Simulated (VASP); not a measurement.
# Al16Zn8BO32 (a cell with a defect) in VASP: single point with PBEsol

Aim: the single point of Al16Zn8BO32 (a cell with a defect) with PBEsol.

All numbers are computed with VASP 6.6.1; they aren't measurements. Logs are shortened: lines on timing, memory, paths and dates and some standing lists are left out, and cuts for length are marked.

## 1. The cell of the first run

The cell holds a defect, 57 atoms: a = 8.091 Å, b = 8.091 Å, c = 8.091 Å, α = 90.00°, β = 90.00°, γ = 90.00°.

## 2. Single point, PBEsol, collinear spin

INCAR reads:

```
SYSTEM = Al16Zn8BO32
  PREC = Accurate
  ENCUT = 520
  EDIFF = 1E-6
  ISMEAR = -1
  SIGMA = 0.05
  LREAL = Auto
  LASPH = .True.
  NELM = 200
  ALGO = Normal
  ISIF = 2
  LWAVE = .False.
  LCHARG = .True.
  ISPIN = 2
  MAGMOM = 0.167 0 0 0 0 0 0 0 0 0 0 0 0 0 0 0 0 0 0 0 0 0 0 0 0 0.167 0 0 0.167 0 0 0 0 0 0.167 0 0 0 0 0 0 0 0 0.167 0 0 0 0 0 0 0 0 0 0 0 0 0.167
  LORBIT = 11
  GGA = PS
  LELF = .True.
  LVHAR = .True.
  NBANDS = 208
  ISYM = 0
  GGA_COMPAT = .False.
```

KPOINTS reads:

```
Automatic mesh
0
Gamma
  1 1 1
  0.25 0.25 0.25
```

POSCAR reads:

```
Al16Zn8BO32
1.0
    8.0908070000      0.0000000000      0.0000000000
    0.0000000000      8.0908070000      0.0000000000
    0.0000000000      0.0000000000      8.0908070000
Zn Al O B
8 16 32 1
Direct
    0.8274380000      0.3278410000      0.4129670000
    0.3738960000      0.8743980000      0.3778230000
    0.3723770000      0.3709080000      0.8741690000
    0.1258920000      0.1275810000      0.1230260000
    0.8703550000      0.8729000000      0.8741670000
    0.6270340000      0.6264280000      0.1230080000
    0.6197380000      0.1202480000      0.6302900000
    0.1119960000      0.6125360000      0.6058410000
    0.4964220000      0.9969570000      0.9985180000
    0.7472440000      0.2477790000      0.0008420000
    0.7434920000      0.9954150000      0.2480450000
    0.0009160000      0.5014580000      0.9894650000
    0.2487630000      0.7492950000      0.9934560000
    0.9971890000      0.9994310000      0.5047320000
    0.4989680000      0.4976840000      0.5047110000
    0.2493170000      0.2467420000      0.5011310000
    0.2692610000      0.5054100000      0.2436340000
    0.4948510000      0.2440370000      0.2480420000
    0.7462240000      0.7498580000      0.5011010000
    0.2461400000      0.9947370000      0.7489240000
    0.7447080000      0.4998570000      0.7551350000
    0.0048480000      0.7698110000      0.2435640000
    0.9993460000      0.2451920000      0.7551590000
    0.4942260000      0.7466560000      0.7489120000
    0.5078610000      0.0084150000      0.2332330000
    0.7247860000      0.2253370000      0.2327150000
    0.5104940000      0.2329010000      0.0126350000
    0.7323500000      0.0110340000      0.0126270000
    0.0276150000      0.5282510000      0.2191930000
    0.2390030000      0.7395150000      0.2331000000
    0.0136030000      0.7381350000      0.0113890000
    0.2375910000      0.5141220000      0.0114380000
    0.0124680000      0.0094040000      0.7425690000
    0.2354350000      0.2325530000      0.7374520000
    0.0141220000      0.2206360000      0.5271920000
    0.2354070000      0.0119500000      0.5139000000
    0.2624950000      0.2666290000      0.2625750000
    0.4939900000      0.4832130000      0.2618750000
    0.4872660000      0.2580640000      0.4846440000
    0.2767230000      0.4804280000      0.4837810000
    0.5089320000      0.5129730000      0.7425450000
    0.7320410000      0.7359450000      0.7374260000
    0.5114580000      0.7359060000      0.5138800000
    0.7202070000      0.5146350000      0.5271300000
    0.7660370000      0.7630800000      0.2625330000
    0.9826710000      0.9945230000      0.2618840000
    0.9798850000      0.7771780000      0.4837320000
    0.7575450000      0.9877770000      0.4846600000
    0.7608570000      0.2613760000      0.7659790000
    0.9824080000      0.4829360000      0.7643450000
    0.9840980000      0.2648570000      0.9882970000
    0.7643070000      0.4846370000      0.9882750000
    0.2577600000      0.7582520000      0.7583590000
    0.4814710000      0.9819830000      0.7639780000
    0.4834960000      0.7615540000      0.9846230000
    0.2610440000      0.9840220000      0.9846300000
    0.9927230000      0.4932130000      0.3775300000
```

Potentials or basis: VASP PAW PBE potentials, release 64 (Zn, Al, O, B).

Launch:

```
> cat potpaw_PBE.64/Zn/POTCAR potpaw_PBE.64/Al/POTCAR potpaw_PBE.64/O/POTCAR potpaw_PBE.64/B/POTCAR > POTCAR
> mpirun -np 1 vasp_std > vasp.out
```

OUTCAR:

```text
SYSTEM = Al16Zn8BO32
   PREC = Accurate
   ENCUT = 520
   EDIFF = 1E-6
   ISMEAR = -1
   LREAL = Auto
   LASPH = .True.
   NELM = 200
   ISIF = 2
   ISPIN = 2
   LORBIT = 11
   GGA = PS
   ISYM = 0

 ion  position               nearest neighbor table
   1  0.827  0.328  0.413-  26 1.87  57 1.91  35 1.97  44 1.97   7 2.96  11 3.08  18 3.08  14 3.08
                            15 3.08  23 3.17  21 3.17
   2  0.374  0.874  0.378-  43 1.93  36 1.93  25 1.93  30 1.94
   3  0.372  0.371  0.874-  41 1.92  34 1.92  27 1.94  32 1.94
   4  0.126  0.128  0.123-  51 1.93  37 1.94  46 1.94  56 1.95
   5  0.870  0.873  0.874-  33 1.92  42 1.92  28 1.94  31 1.94
   6  0.627  0.626  0.123-  52 1.93  45 1.94  38 1.94  55 1.95
   7  0.620  0.120  0.630-  54 1.92  48 1.94  39 1.94  49 1.95   1 2.96
   8  0.112  0.613  0.606-  50 1.96  47 1.97  40 1.97  53 2.07  57 2.30
   9  0.496  0.997  0.999-  25 1.90  54 1.91  56 1.91  55 1.91  28 1.92  27 1.92  13 2.83  11 2.84
                            18 2.84  20 2.86  24 2.86  10 2.87
  10  0.747  0.248  0.001-  26 1.89  49 1.91  28 1.92  27 1.92  51 1.92  52 1.92  21 2.85  23 2.85
                            11 2.86  18 2.86   9 2.87  12 2.90
  11  0.743  0.995  0.248-  26 1.87  45 1.89  28 1.91  25 1.91  48 1.92  46 1.94  22 2.79   9 2.84
                            18 2.84  19 2.85  10 2.86  14 2.92   1 3.08
  12  0.001  0.501  0.989-  50 1.83  29 1.88  51 1.92  52 1.92  31 1.93  32 1.93  21 2.81  23 2.81
                            13 2.84  10 2.90  22 2.99  17 2.99
[... 54 lines left out ...]
  55  0.483  0.762  0.985-  13 1.90   9 1.91  24 1.91   6 1.95
  56  0.261  0.984  0.985-  13 1.90   9 1.91  20 1.91   4 1.95
  57  0.993  0.493  0.378-  29 1.34   1 1.91   8 2.30  17 2.49  22 2.49

IMPORTANT INFORMATION: All symmetrisations will be switched off!
NOSYMM: (Re-)initialisation of all symmetry stuff for point group C_1.

----------------------------------------------------------------------------------------

                                     Primitive cell

  volume of cell :     529.6336

  direct lattice vectors                    reciprocal lattice vectors
     8.090807000  0.000000000  0.000000000     0.123597065  0.000000000  0.000000000
     0.000000000  8.090807000  0.000000000     0.000000000  0.123597065  0.000000000
     0.000000000  0.000000000  8.090807000     0.000000000  0.000000000  0.123597065

  length of vectors
     8.090807000  8.090807000  8.090807000     0.123597065  0.123597065  0.123597065

  position of ions in fractional coordinates (direct lattice)
     0.827438000  0.327841000  0.412967000
     0.373896000  0.874398000  0.377823000
     0.372377000  0.370908000  0.874169000
     0.125892000  0.127581000  0.123026000
     0.870355000  0.872900000  0.874167000
     0.627034000  0.626428000  0.123008000
[... 49 lines left out ...]
     0.261044000  0.984022000  0.984630000
     0.992723000  0.493213000  0.377530000

  ion indices of the primitive-cell ions
   primitive index   ion index
                 1           1
                 2           2
                 3           3
                 4           4
                 5           5
                 6           6
[... 49 lines left out ...]
                56          56
[... 103 lines left out ...]
 fundamental gap:      0.6872532773
 Fermi energy:         8.7662178393

 spin component 1

 k-point     1 :       0.2500    0.2500    0.2500
  band No.  band energies     occupation
      1     -15.7391      1.00000
      2     -14.5594      1.00000
      3     -14.2626      1.00000
      4     -14.2593      1.00000
      5     -14.0221      1.00000
      6     -13.7583      1.00000
[... 725 lines left out ...]
    180      12.2361      0.00000
    181      12.4574      0.00000
 Fermi energy:         8.7662178393

 spin component 2

 k-point     1 :       0.2500    0.2500    0.2500
  band No.  band energies     occupation
      1     -15.6254      1.00000
      2     -14.5467      1.00000
      3     -14.2531      1.00000
      4     -14.2429      1.00000
      5     -14.0100      1.00000
      6     -13.7467      1.00000
[... 725 lines left out ...]
    180      12.2897      0.00000
    181      12.4766      0.00000
 [bands above 181 left out]

------------------------ aborting loop because EDIFF is reached ----------------------------------------

  FORCE on cell =-STRESS in cart. coord.  units (eV):
  Direction    XX          YY          ZZ          XY          YZ          ZX
  --------------------------------------------------------------------------------------
  -------------------------------------------------------------------------------------
  Total       23.4226652     23.4153808     17.0182914     -1.5316672     -3.8947099     -3.8727091
  in kB       70.8551413     70.8331057     51.4814788     -4.6333966    -11.7817599    -11.7152061
  external PRESSURE =      64.3899086 kB  Pullay stress =       0.0000000 kB

 VOLUME and BASIS-vectors are now :
 -----------------------------------------------------------------------------
  energy-cutoff  :      520.00
  volume of cell :      529.63
      direct lattice vectors                 reciprocal lattice vectors
     8.090807000  0.000000000  0.000000000     0.123597065  0.000000000  0.000000000
     0.000000000  8.090807000  0.000000000     0.000000000  0.123597065  0.000000000
     0.000000000  0.000000000  8.090807000     0.000000000  0.000000000  0.123597065

 POSITION                                       TOTAL-FORCE (eV/Angst)
 -----------------------------------------------------------------------------------
      6.69464      2.65250      3.34124         0.060103      0.063785     -0.011339
      3.02512      7.07459      3.05689         0.007072      0.006112      0.007393
      3.01283      3.00095      7.07273         0.008208      0.003972      0.019126
      1.01857      1.03223      0.99538        -0.006130      0.000963     -0.001886
      7.04187      7.06247      7.07272         0.002001      0.007793      0.018818
      5.07321      5.06831      0.99523         0.001294     -0.008362     -0.001260
[... 49 lines left out ...]
      2.11206      7.96153      7.96645         0.041506     -0.028743     -0.034002
      8.03193      3.99049      3.05452        -0.068152     -0.069438      0.086700
 -----------------------------------------------------------------------------------
    total drift:                               -0.020926     -0.004394      0.005806

  FREE ENERGIE OF THE ION-ELECTRON SYSTEM (eV)
  ---------------------------------------------------
  free  energy   TOTEN  =      -395.6315586451 eV

  energy  without entropy=     -395.6309881199  energy(sigma->0) =     -395.63127338

 total charge

# of ion       s       p       d       tot
------------------------------------------
    1        0.587   0.616   9.885  11.088
    2        0.469   0.554   9.925  10.948
    3        0.469   0.553   9.925  10.946
    4        0.460   0.533   9.919  10.912
    5        0.469   0.553   9.925  10.947
    6        0.460   0.533   9.919  10.913
[... 49 lines left out ...]
   56        1.542   3.585   0.000   5.127
   57        0.841   1.150   0.000   1.991
--------------------------------------------------
tot         59.197 126.935  79.315 265.447

 magnetization (x)

# of ion       s       p       d       tot
------------------------------------------
    1        0.057   0.053   0.024   0.134
    2        0.000   0.000   0.000   0.001
    3        0.000   0.000   0.000   0.001
    4        0.000   0.000   0.000   0.001
    5        0.000   0.000   0.000   0.001
    6        0.000   0.000   0.000   0.001
[... 49 lines left out ...]
   56        0.000   0.000   0.000   0.000
   57        0.018   0.256   0.000   0.274
--------------------------------------------------
tot          0.141   0.538   0.045   0.724
```

It took 56 min on 1 thread of Intel Xeon 8259CL, shared host; peak memory 1 GiB.

Results:

```yaml
Free_energy: -395.6316 eV
Pressure: 6.4 GPa
Largest_force: 0.173 eV/Å
Band_gap_on_the_k_mesh: 0.69 eV
Net_moment: 1.00 μB per cell
Site_moments: Zn +0.13, +0.00, +0.06 (each value once); Al +0.00, -0.00, +0.01 (each value once); O +0.00, +0.02, +0.06, -0.00, +0.05, +0.01 (each value once); B +0.27 μB
Valence_electrons_inside_the_program's_atomic_spheres: Zn 11.09, 10.95, 10.91, 10.93, 10.87 (each value once); Al 0.72, 0.71, 0.73, 0.75, 0.70 (each value once); O 5.13, 5.17, 5.12, 5.26, 5.11, 5.14, 5.10 (each value once); B 1.99
```

Forces on the atoms (eV/Å):
```
Zn   0.060  0.064 -0.011
Zn   0.007  0.006  0.007
Zn   0.008  0.004  0.019
Zn  -0.006  0.001 -0.002
Zn   0.002  0.008  0.019
Zn   0.001 -0.008 -0.001
Zn   0.003  0.005 -0.007
Zn  -0.004 -0.008 -0.013
Al   0.009  0.006  0.005
Al   0.009  0.011  0.017
Al   0.014 -0.004  0.006
Al   0.008  0.008  0.065
Al  -0.014 -0.016  0.015
Al  -0.003  0.001 -0.012
Al   0.006 -0.003 -0.010
Al  -0.033  0.017 -0.012
Al  -0.071 -0.007  0.014
Al  -0.003  0.016  0.006
Al   0.017 -0.036 -0.011
Al  -0.005  0.012 -0.010
Al   0.017 -0.004 -0.015
Al  -0.007 -0.072  0.016
Al  -0.005  0.019 -0.015
Al   0.014 -0.007 -0.011
O    0.032  0.029 -0.043
O   -0.037 -0.041 -0.050
O    0.021 -0.047  0.018
O   -0.047  0.021  0.018
O    0.054  0.055 -0.155
O   -0.022 -0.018 -0.046
O    0.025 -0.023  0.010
O   -0.025  0.027  0.009
O    0.023  0.012 -0.033
O   -0.019 -0.032 -0.024
O    0.039 -0.044  0.044
O   -0.031  0.015  0.034
O    0.033  0.019  0.015
O   -0.012 -0.036  0.046
O   -0.016  0.032 -0.026
O    0.074 -0.013 -0.007
O    0.012  0.026 -0.032
O   -0.031 -0.016 -0.022
O    0.014 -0.029  0.035
O   -0.049  0.039  0.045
O    0.024  0.032  0.017
O   -0.035 -0.010  0.043
O   -0.013  0.081 -0.007
O    0.036 -0.014 -0.030
O    0.010  0.009  0.016
O   -0.017 -0.023  0.047
O   -0.033  0.038 -0.033
O    0.036 -0.030 -0.030
O    0.020  0.019  0.013
O   -0.035 -0.035  0.053
O   -0.029  0.047 -0.034
O    0.042 -0.029 -0.034
B   -0.068 -0.069  0.087
```

Caveat: the PAW data sets were made with another functional, which shifts forces and pressure a little.
